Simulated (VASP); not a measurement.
The system is Al3InAs4.

```
Al As In
1.0
    11.55482    0.00000    0.00000
     0.00000   11.55482    0.00000
     0.00000    0.00000   11.55482
Al As In
24 32 8
Direct
  0.00256 0.00193 0.00004
  0.99981 0.00004 0.50067
  0.99914 0.50043 0.00038
  0.99966 0.49805 0.50109
  0.50087 0.99927 0.99820
  0.50372 0.00038 0.49837
  0.50152 0.49761 0.99966
  0.50073 0.50199 0.50069
  0.25344 0.25247 0.49780
  0.24881 0.75003 0.99949
  0.75128 0.25000 0.50200
  0.74917 0.75041 0.99881
  0.75145 0.75289 0.50234
  0.25052 0.00059 0.74914
  0.25021 0.49822 0.74767
  0.74985 0.00038 0.25039
  0.74998 0.50050 0.25036
  0.00157 0.24960 0.25094
  0.00006 0.24966 0.75100
  0.00010 0.75313 0.25293
  0.00040 0.74916 0.75234
  0.49689 0.25119 0.74837
  0.49936 0.75096 0.25024
  0.50000 0.74982 0.75126
  0.12271 0.12437 0.12386
  0.12287 0.12656 0.62862
  0.12900 0.62447 0.12698
  0.12575 0.62704 0.62414
  0.62425 0.12626 0.12473
  0.62568 0.12556 0.62353
  0.62633 0.62461 0.12480
  0.62224 0.62529 0.62539
  0.37507 0.37653 0.12396
  0.37301 0.37485 0.62480
  0.37637 0.87544 0.12191
  0.37592 0.87326 0.62517
  0.87421 0.37587 0.12656
  0.87491 0.37712 0.62589
  0.87579 0.87481 0.12391
  0.87894 0.87407 0.62588
  0.37663 0.12591 0.37739
  0.37487 0.12420 0.87362
  0.37477 0.62620 0.37520
  0.37301 0.62666 0.87253
  0.87676 0.12545 0.37393
  0.87551 0.12554 0.87285
  0.87623 0.62355 0.37501
  0.87457 0.62549 0.87284
  0.12618 0.37544 0.37680
  0.12544 0.37342 0.87694
  0.12147 0.87662 0.37674
  0.12572 0.87275 0.87630
  0.62441 0.37712 0.37614
  0.62537 0.37486 0.87742
  0.62638 0.87763 0.37407
  0.62469 0.87680 0.87501
  0.25028 0.24973 0.99842
  0.24931 0.75099 0.50249
  0.74935 0.24993 0.99982
  0.25077 0.99684 0.25173
  0.25236 0.49759 0.24734
  0.75074 0.00062 0.74723
  0.74874 0.49858 0.74631
  0.50001 0.25229 0.25193
```

```yaml
Program: VASP 6.6.1
Task: relaxation of volume and atoms at fixed shape
Functional: PBEsol
Potentials_or_basis: VASP PAW PBE potentials, release 64 (Al, As, In_d)
Cutoff: 600 eV
k_mesh: 1 × 1 × 1, shifted
Occupations: fermi-dirac, width 0.05 eV
Spin: no spin polarisation
```

At the start: pressure 0.7 GPa; volume 24.11 Å³/atom.

Question: Where does the relaxation end?

Answer: Over 14 steps the energy falls by 37.9 meV/atom; space group P1 (No. 1, to 0.1 Å) before and after.

The path:
```csv
step,energy change (eV),largest force (eV/Å),pressure (GPa),volume (Å³)
1,0.0000,1.9211,0.72,1542.73
2,-1.7066,0.7140,-0.77,1566.90
3,-1.8967,0.6395,-1.35,1578.99
4,-2.2475,0.3967,0.49,1533.52
5,-2.2475,0.4007,0.47,1534.03
6,-2.3714,0.1645,0.16,1540.02
7,-2.3919,0.1905,-0.01,1543.56
8,-2.4103,0.0760,-0.03,1543.74
9,-2.4133,0.0738,-0.03,1543.85
10,-2.4183,0.0499,0.03,1542.57
11,-2.4201,0.0535,0.09,1541.26
12,-2.4228,0.0369,-0.06,1544.60
13,-2.4228,0.0366,-0.06,1544.66
14,-2.4243,0.0225,0.00,1543.22
```

Final structure:
```yaml
crystal:
  lattice:
    - [11.55605, 0.00000, 0.00000]
    - [0.00000, 11.55605, 0.00000]
    - [0.00000, 0.00000, 11.55605]
  atoms:
    - { symbol: Al, position: [0.00053, 0.99648, 0.99965] }
    - { symbol: Al, position: [0.99786, 0.00195, 0.50059] }
    - { symbol: Al, position: [0.99952, 0.50484, 0.00073] }
    - { symbol: Al, position: [0.99847, 0.49831, 0.50015] }
    - { symbol: Al, position: [0.50052, 0.99419, 0.99786] }
    - { symbol: Al, position: [0.50296, 0.00022, 0.50181] }
    - { symbol: Al, position: [0.50058, 0.50610, 0.99728] }
    - { symbol: Al, position: [0.50207, 0.50192, 0.50217] }
    - { symbol: Al, position: [0.24845, 0.24999, 0.50582] }
    - { symbol: Al, position: [0.25004, 0.75006, 0.99639] }
    - { symbol: Al, position: [0.75234, 0.25059, 0.49794] }
    - { symbol: Al, position: [0.75048, 0.75018, 0.00359] }
    - { symbol: Al, position: [0.75080, 0.75062, 0.49695] }
    - { symbol: Al, position: [0.25021, 0.99964, 0.74969] }
    - { symbol: Al, position: [0.24957, 0.50019, 0.74986] }
    - { symbol: Al, position: [0.75217, 0.99649, 0.25152] }
    - { symbol: Al, position: [0.75242, 0.50440, 0.25197] }
    - { symbol: Al, position: [0.99652, 0.25047, 0.25403] }
    - { symbol: Al, position: [0.00398, 0.25040, 0.74703] }
    - { symbol: Al, position: [0.99443, 0.75046, 0.24864] }
    - { symbol: Al, position: [0.00176, 0.74987, 0.75209] }
    - { symbol: Al, position: [0.49640, 0.25045, 0.74582] }
    - { symbol: Al, position: [0.50645, 0.75034, 0.24818] }
    - { symbol: Al, position: [0.49826, 0.75046, 0.75190] }
    - { symbol: As, position: [0.11209, 0.12606, 0.12530] }
    - { symbol: As, position: [0.12556, 0.12279, 0.62596] }
    - { symbol: As, position: [0.11910, 0.63470, 0.11967] }
    - { symbol: As, position: [0.11834, 0.61772, 0.63139] }
    - { symbol: As, position: [0.62550, 0.11005, 0.12563] }
    - { symbol: As, position: [0.62156, 0.13330, 0.61823] }
    - { symbol: As, position: [0.62798, 0.62407, 0.12473] }
    - { symbol: As, position: [0.61947, 0.63499, 0.61954] }
    - { symbol: As, position: [0.38166, 0.38054, 0.11786] }
    - { symbol: As, position: [0.37359, 0.37798, 0.62443] }
    - { symbol: As, position: [0.38056, 0.86664, 0.11920] }
    - { symbol: As, position: [0.38185, 0.88194, 0.63199] }
    - { symbol: As, position: [0.88149, 0.38400, 0.13282] }
    - { symbol: As, position: [0.88046, 0.36780, 0.61966] }
    - { symbol: As, position: [0.87397, 0.87549, 0.12444] }
    - { symbol: As, position: [0.88174, 0.86728, 0.61881] }
    - { symbol: As, position: [0.37379, 0.12476, 0.38863] }
    - { symbol: As, position: [0.38186, 0.11720, 0.86798] }
    - { symbol: As, position: [0.38787, 0.62690, 0.37463] }
    - { symbol: As, position: [0.37300, 0.62535, 0.87272] }
    - { symbol: As, position: [0.87269, 0.12391, 0.37502] }
    - { symbol: As, position: [0.88863, 0.12486, 0.87314] }
    - { symbol: As, position: [0.87593, 0.62538, 0.37602] }
    - { symbol: As, position: [0.87863, 0.63269, 0.88112] }
    - { symbol: As, position: [0.12041, 0.36843, 0.38216] }
    - { symbol: As, position: [0.11730, 0.38371, 0.86848] }
    - { symbol: As, position: [0.11105, 0.87349, 0.37577] }
    - { symbol: As, position: [0.12687, 0.87571, 0.87396] }
    - { symbol: As, position: [0.63463, 0.38447, 0.38272] }
    - { symbol: As, position: [0.61285, 0.37477, 0.87379] }
    - { symbol: As, position: [0.62635, 0.87609, 0.37531] }
    - { symbol: As, position: [0.62201, 0.86637, 0.88017] }
    - { symbol: In, position: [0.24809, 0.24913, 0.99403] }
    - { symbol: In, position: [0.24991, 0.75033, 0.50388] }
    - { symbol: In, position: [0.75224, 0.25050, 0.00195] }
    - { symbol: In, position: [0.24926, 0.99760, 0.24971] }
    - { symbol: In, position: [0.24769, 0.50199, 0.25011] }
    - { symbol: In, position: [0.75003, 0.99845, 0.74768] }
    - { symbol: In, position: [0.75023, 0.50200, 0.74749] }
    - { symbol: In, position: [0.50461, 0.25092, 0.25457] }
```

Caveat: the PAW data sets were made with another functional, which shifts forces and pressure a little.

Timing: the PBEsol cell relaxation behind this (64 atoms in its input) took 22 min (wall time) on one NVIDIA H100 GPU, with one MPI rank of AMD EPYC 7R13 (Zen 3). Command: `mpirun -np 1 vasp_std > vasp.out`. The host and GPU were shared with other jobs.
